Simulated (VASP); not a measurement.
# Cu in VASP: further runs, part 2 of 2

VASP 6.6.1.

## Step 3: Single point, PBE

This run uses another cell than the first one, of 11.96 Å³/atom.

Input file INCAR:

```
SYSTEM = Cu
PREC = Accurate ; ENCUT = 520
EDIFF = 1E-6 ; ISMEAR = 0
SIGMA = 0.1 ; LREAL = .False.
LASPH = .True. ; NELM = 100
ALGO = Fast ; ISIF = 2
LWAVE = .False. ; LCHARG = .False.
GGA = PE ; NBANDS = 18
```

Input file KPOINTS:

```
regular mesh
0
Gamma
  20 20 14
  0 0 0
```

Input file POSCAR:

```
Cu
1.0
    1.8149014051      1.8149014051      0.0000000000
   -1.8149014051      1.8149014051      0.0000000000
    0.0000000000      0.0000000000      3.6298028102
Cu
2
Direct
    0.0000000000      0.0000000000      0.0000000000
    0.5000000000      0.5000000000      0.5000000000
```

Potentials or basis: VASP PAW PBE potentials, release 64 (Cu).

Started as:

```console
$ cat potpaw_PBE.64/Cu/POTCAR > POTCAR
$ mpirun -np 1 vasp_std > vasp.out
```

OUTCAR:

```text
SYSTEM = Cu
   PREC = Accurate
   ENCUT = 520
   EDIFF = 1E-6
   ISMEAR = 0
   LREAL = .False.
   LASPH = .True.
   NELM = 100
   ISIF = 2
   GGA = PE

 ion  position               nearest neighbor table
   1  0.000  0.000  0.000-   2 2.57   2 2.57   2 2.57   2 2.57   2 2.57   2 2.57   2 2.57   2 2.57

   2  0.500  0.500  0.500-   1 2.57   1 2.57   1 2.57   1 2.57   1 2.57   1 2.57   1 2.57   1 2.57

  LATTYP: Found a simple tetragonal cell.
 ALAT       =     2.5666581815
 C/A-ratio  =     1.4142135624

  Lattice vectors:

 A1 = (   1.8149014051,   1.8149014051,   0.0000000000)
 A2 = (  -1.8149014051,   1.8149014051,   0.0000000000)
 A3 = (   0.0000000000,   0.0000000000,   3.6298028102)

Analysis of symmetry for initial positions (statically):
=====================================================================
 Subroutine PRICEL returns following result:

  LATTYP: Found a face centered cubic cell.
 ALAT       =     3.6298028102

  Lattice vectors:

 A1 = (   0.0000000000,  -1.8149014051,  -1.8149014051)
 A2 = (   1.8149014051,   0.0000000000,  -1.8149014051)
 A3 = (   1.8149014051,  -1.8149014051,   0.0000000000)

   2 primitive cells build up your supercell.

 Routine SETGRP: Setting up the symmetry group for a
 simple tetragonal supercell.

 Subroutine GETGRP returns: Found 16 space group operations
 (whereof 16 operations were pure point group operations)
 out of a pool of 16 trial point group operations.

The static configuration has the point symmetry D_4h.

Analysis of symmetry for dynamics (positions and initial velocities):
=====================================================================
 Subroutine PRICEL returns following result:

  LATTYP: Found a face centered cubic cell.
 ALAT       =     3.6298028102

  Lattice vectors:

 A1 = (   0.0000000000,  -1.8149014051,  -1.8149014051)
 A2 = (   1.8149014051,   0.0000000000,  -1.8149014051)
 A3 = (   1.8149014051,  -1.8149014051,   0.0000000000)

   2 primitive cells build up your supercell.

 Routine SETGRP: Setting up the symmetry group for a
 simple tetragonal supercell.

 Subroutine GETGRP returns: Found 16 space group operations
 (whereof 16 operations were pure point group operations)
 out of a pool of 16 trial point group operations.

The dynamic configuration has the point symmetry D_4h.

 Subroutine INISYM returns: Found 16 space group operations
 (whereof 16 operations are pure point group operations),
 and found     2 'primitive' translations

----------------------------------------------------------------------------------------

                                     Primitive cell

  volume of cell :      11.9561

  direct lattice vectors                    reciprocal lattice vectors
     0.000000000 -1.814901405 -1.814901405    -0.275497059 -0.275497059 -0.275497059
     1.814901405  0.000000000 -1.814901405     0.275497059  0.275497059 -0.275497059
     1.814901405 -1.814901405  0.000000000     0.275497059 -0.275497059  0.275497059

  length of vectors
     2.566658181  2.566658181  2.566658181     0.477174904  0.477174904  0.477174904

  position of ions in fractional coordinates (direct lattice)
     0.000000000  0.000000000  0.000000000

  ion indices of the primitive-cell ions
   primitive index   ion index
                 1           1

----------------------------------------------------------------------------------------

 KPOINTS: regular mesh

Automatic generation of k-mesh.
 Grid dimensions read from file:
 generate k-points for:   20   20   14

 Generating k-lattice:

  Cartesian coordinates                     Fractional coordinates (reciprocal lattice)
     0.013774853  0.013774853  0.000000000     0.050000000  0.000000000  0.000000000
    -0.013774853  0.013774853  0.000000000     0.000000000  0.050000000  0.000000000
     0.000000000  0.000000000  0.019678361     0.000000000  0.000000000  0.071428571

  Length of vectors
     0.019480584  0.019480584  0.019678361

  Shift w.r.t. Gamma in fractional coordinates (k-lattice)
     0.000000000  0.000000000  0.000000000

 Subroutine IBZKPT returns following result:
 ===========================================

 Found    528 irreducible k-points:

 Following reciprocal coordinates:
            Coordinates               Weight
  0.000000  0.000000  0.000000      1.000000
  0.050000  0.000000  0.000000      4.000000
  0.100000  0.000000  0.000000      4.000000
  0.150000  0.000000  0.000000      4.000000
  0.200000  0.000000  0.000000      4.000000
  0.250000  0.000000  0.000000      4.000000
[... 16 lines left out ...]
  0.150000  0.100000  0.000000      8.000000
  0.200000  0.100000  0.000000      8.000000
 [... further k-points ...]
   k-points           NKPTS =    528   k-points in BZ     NKDIM =    528   number of bands    NBANDS=     18
   number of dos      NEDOS =    301   number of ions     NIONS =      2
   total plane-waves  NPLWV =  11200
   dimension x,y,z NGX =    20 NGY =   20 NGZ =   28
   dimension x,y,z NGXF=    40 NGYF=   40 NGZF=   56
   ions per type =               2
   NGX,Y,Z   is equivalent  to a cutoff of  12.95, 12.95, 12.82 a.u.
   NGXF,Y,Z  is equivalent  to a cutoff of  25.91, 25.91, 25.65 a.u.
 SYSTEM =  Cu
   PREC   = accura    normal or accurate (medium, high low for compatibility)
   ISTART =      0    job   : 0-new  1-cont  2-samecut
   ICHARG =      2    charge: 1-file 2-atom 10-const
   ISPIN  =      1    spin polarized calculation?
   LNONCOLLINEAR =      F non collinear calculations
   LSORBIT =      F    spin-orbit coupling
   LASPH  =      T    aspherical Exc in radial PAW
   ENCUT  =  520.0 eV  38.22 Ry    6.18 a.u.   4.77  4.77  6.75*2*pi/ulx,y,z
   NELM   =    100;   NELMIN=  2; NELMDL= -5     # of ELM steps
   EDIFF  = 0.1E-05   stopping-criterion for ELM
   LREAL  =      F    real-space projection
   EDIFFG = 0.1E-04   stopping-criterion for IOM
   NSW    =      0    number of steps for IOM
   IBRION =     -1    ionic relax: 0-MD 1-quasi-New 2-CG
   NFREE  =      0    steps in history (QN), initial steepest desc. (CG)
   ISIF   =      2    stress and relaxation
   ISYM   =      2    0-nonsym 1-usesym 2-fastsym
   POTIM  = 0.5000    time-step for ionic-motion
   TEBEG  =    0.0;   TEEND  =   0.0 temperature during run
   PSTRESS=    0.0 pullay stress
   NELECT =      22.0000    total number of electrons
   NUPDOWN=      -1.0000    fix difference up-down
   EMIN   =  10.00;   EMAX   =-10.00  energy-range for DOS
   EFERMI =   0.00;   METHOD = LEGACY
   ISMEAR =     0;   SIGMA  =   0.10  broadening in eV -4-tet -1-fermi 0-gaus
   EFERMI_NEDOS =   21; number of points for ismear=-14 and -15
   IALGO  =     68    algorithm
   IMIX   =      4    mixing-type and parameters
     AMIX     =   0.40;   BMIX     =  1.00
     AMIX_MAG =   1.60;   BMIX_MAG =  1.00
  volume/ion in A,a.u.               =      11.96        80.68
  Fermi-wavevector in a.u.,A,eV,Ry     =   1.592243  3.008903 34.494005  2.535238
  Thomas-Fermi vector in A             =   2.690658
   LORBIT       =      0    0 simple, 1 ext, 2 COOP (PROOUT), +10 PAW based schemes
   GGA     = PE    functional components
   LHFCALC =     F    Hartree Fock is set to
   AEXX    =    0.0000 exact exchange contribution
   IVDW    =     0    specifies the selected vdW correction
   LEPSILON=     F    determine dielectric tensor
   LRPA    =     F    only Hartree local field effects (RPA)
 non-spin polarized calculation
 RMM-DIIS sequential band-by-band and
 Gauss-broadening in eV      SIGMA  =   0.10
  energy-cutoff  :      520.00
  volume of cell :       23.91
 maximum number of plane-waves:       664
 NGX is ok and might be reduce to    20

 number of electron      21.9999948 magnetization

 Free energy of the ion-electron system (eV)
  ---------------------------------------------------
  ext. energy  EPLUGINS =         0.00000000
  ---------------------------------------------------
  free energy    TOTEN  =        -7.45735257 eV

  energy without entropy =       -7.45401017  energy(sigma->0) =       -7.45568137

 E-fermi :   7.4307     XC(G=0): -12.6550

 val. band max:        7.4278492741   @ k =   0.4000   0.3500   0.2143
 cond. band min:       7.4327179875   @ k =   0.4000   0.3000   0.2857
 fundamental gap:      0.0048687134
 Fermi energy:         7.4306621418

 k-point     1 :       0.0000    0.0000    0.0000
  band No.  band energies     occupation
      1      -1.8239      2.00000
      2       2.6252      2.00000
      3       3.0772      2.00000
      4       4.4429      2.00000
      5       4.4429      2.00000
      6       4.4440      2.00000
[... 481 lines left out ...]
      5       4.6669      2.00000
      6       4.6934      2.00000
[... 10 lines left out ...]
     17      26.4690      0.00000
     18      28.9829      0.00000

 [... further k-points ...]
[... 5 lines left out ...]
  --------------------------------------------------------------------------------------
  -------------------------------------------------------------------------------------
  Total        0.1563455      0.1563455      0.1276767      0.0000000      0.0000000      0.0000000
  in kB       10.4755511     10.4755511      8.5546669      0.0000000      0.0000000      0.0000000
  external PRESSURE =       9.8352564 kB  Pullay stress =       0.0000000 kB

 VOLUME and BASIS-vectors are now :
 -----------------------------------------------------------------------------
  energy-cutoff  :      520.00
  volume of cell :       23.91
      direct lattice vectors                 reciprocal lattice vectors
     1.814901405  1.814901405  0.000000000     0.275497059  0.275497059  0.000000000
    -1.814901405  1.814901405  0.000000000    -0.275497059  0.275497059  0.000000000
     0.000000000  0.000000000  3.629802810     0.000000000  0.000000000  0.275497059

 POSITION                                       TOTAL-FORCE (eV/Angst)
 -----------------------------------------------------------------------------------
      0.00000      0.00000      0.00000        -0.000000      0.000000      0.000000
      0.00000      1.81490      1.81490         0.000000     -0.000000      0.000000
 -----------------------------------------------------------------------------------
    total drift:                               -0.000000      0.000000      0.000000

  FREE ENERGIE OF THE ION-ELECTRON SYSTEM (eV)
  ---------------------------------------------------
  free  energy   TOTEN  =        -7.4573525669 eV

  energy  without entropy=       -7.4540101716  energy(sigma->0) =       -7.45568137
```

stdout:

```text
POSCAR found type information on POSCAR Cu
 POSCAR found :  1 types and       2 ions
 scaLAPACK will be used
 LDA part: xc-table for (Slater+PW92), standard interpolation
 POSCAR, INCAR and KPOINTS ok, starting setup
 FFT: planning ... GRIDC
 FFT: planning ... GRID_SOFT
 FFT: planning ... GRID
 WAVECAR not read
 entering main loop
WARNING in EDDRMM: call to ZHEGV failed, returncode =   6  3     18
WARNING in EDDRMM: call to ZHEGV failed, returncode =   6  3     17
WARNING in EDDRMM: call to ZHEGV failed, returncode =   6  3     16
WARNING in EDDRMM: call to ZHEGV failed, returncode =   6  3     16
WARNING in EDDRMM: call to ZHEGV failed, returncode =   8  4     18
WARNING in EDDRMM: call to ZHEGV failed, returncode =   8  4     16
WARNING in EDDRMM: call to ZHEGV failed, returncode =   8  4     17
WARNING in EDDRMM: call to ZHEGV failed, returncode =   8  4     17
WARNING in EDDRMM: call to ZHEGV failed, returncode =   8  4     18
```

It took 5.5 min on 1 thread of AMD EPYC 7R43 (Zen 3), shared host; peak memory 0.25 GiB.

Results:

| Quantity | Value |
| --- | --- |
| Free energy | -7.4574 eV |
| Pressure | 1.0 GPa |
| Band gap on the k mesh | zero (bands 11 and 12 overlap by 8.07 eV) |

Levels at points of the mesh, in eV from the Fermi level:
| k point | band 8 | band 9 | band 10 | band 11 | band 12 | band 13 | band 14 | band 15 |
| --- | --- | --- | --- | --- | --- | --- | --- | --- |
| (0.00, 0.00, 0.00) | -2.18 | -1.64 | -1.48 | -1.48 | 1.51 | 7.03 | 12.99 | 12.99 |
| (0.50, 0.00, 0.00) | -2.50 | -2.18 | -2.18 | -0.31 | -0.31 | 9.64 | 9.64 | 10.81 |
| (0.50, 0.50, 0.00) | -1.48 | -1.48 | -1.48 | 1.51 | 1.51 | 7.03 | 7.03 | 12.99 |
| (0.00, 0.00, 0.50) | -2.34 | -2.34 | -2.34 | -1.91 | -1.91 | 16.97 | 16.97 | 16.97 |
| (0.50, 0.00, 0.50) | -1.62 | -1.62 | -1.62 | -0.96 | -0.96 | 3.70 | 3.70 | 21.00 |
| (0.50, 0.50, 0.50) | -2.22 | -1.48 | -1.48 | 6.16 | 6.16 | 6.16 | 6.16 | 8.25 |

## Step 4: Single point, PBE (biaxial strain in the a-b plane: +2.0 %, then relaxed in part)

Input file INCAR:

```
SYSTEM = Cu
  PREC = Accurate
  ENCUT = 520
  EDIFF = 1E-6
  ISMEAR = 0
  SIGMA = 0.1
  LREAL = .FALSE.
  LASPH = .TRUE.
  NELM = 60
  ALGO = Fast
  ISIF = 2
  LWAVE = .FALSE.
  LCHARG = .TRUE.
  GGA = PE
  LELF = .TRUE.
  LVHAR = .TRUE.
  NBANDS = 18
```

Input file KPOINTS:

```
regular mesh
0
G
  20 20 14
  0 0 0
```

Input file POSCAR:

```
Cu
1.0
    1.8511994332      1.8511994332      0.0000000000
   -1.8511994332      1.8511994332      0.0000000000
    0.0000000000      0.0000000000      3.5265599317
Cu
2
Direct
    0.0000000000      0.0000000000      0.0000000000
    0.5000000000      0.5000000000      0.5000000000
```

Started as:

```console
$ cat potpaw_PBE.64/Cu/POTCAR > POTCAR
$ mpirun -np 1 vasp_std > vasp.out
```

Wall time 4.6 min (1 thread of AMD EPYC 7R43 (Zen 3), shared host); peak memory 0.24 GiB.

Results (log left out):

| Item | Value |
| --- | --- |
| Free energy | -7.4522 eV |
| Pressure | -0.5 GPa |
| Band gap on the k mesh | zero (bands 11 and 12 overlap by 8.06 eV) |

Stress tensor (GPa, compression positive):
```
-1.26  0.00  0.00
 0.00 -1.26  0.00
 0.00  0.00  0.88
```

Levels at points of the mesh, in eV from the Fermi level:
```tsv
k point	band 7	band 8	band 9	band 10	band 11	band 12	band 13	band 14	band 15	band 16
(0.00, 0.00, 0.00)	-2.30	-2.08	-1.65	-1.48	-1.48	2.21	7.80	12.15	12.15	16.71
(0.50, 0.00, 0.00)	-2.52	-2.52	-2.22	-2.22	-0.48	-0.48	10.02	10.02	11.38	11.38
(0.50, 0.50, 0.00)	-1.57	-1.57	-1.43	-1.43	1.17	1.17	6.52	6.52	13.26	13.26
(0.00, 0.00, 0.50)	-2.39	-2.39	-2.39	-2.39	-1.98	-1.98	16.37	16.37	16.37	16.37
(0.50, 0.00, 0.50)	-1.68	-1.68	-1.58	-1.58	-0.94	-0.94	3.64	3.64	20.45	20.45
(0.50, 0.50, 0.50)	-2.20	-2.20	-1.57	-1.57	6.08	6.08	6.08	6.08	7.90	7.90
```

Caveat: the cell differs from its parent crystal (biaxial strain in the a-b plane: +2.0 %, then relaxed in part).

## Step 5: Summary

| cell | gap on the mesh (eV) | pressure (GPa) |
| --- | --- | --- |
| a = 2.515, b = 2.515, c = 3.724 Å, 2 atoms | none | 3.3 |
| a = 2.567, b = 2.567, c = 3.630 Å, 2 atoms | none | 1.0 |
| a = 2.618, b = 2.618, c = 3.527 Å, 2 atoms | none | -0.5 |

Alike in all rows: task single point; level PBE; potentials or basis VASP PAW PBE potentials, release 64 (Cu); no spin polarisation; k mesh 20 × 20 × 14; cutoff (eV) 520; smearing gaussian 0.1 eV.

Caveats: the cell stands under pressure (at least some runs).

Total energies depend on the potentials used, so only differences within one code and one set of settings carry meaning.
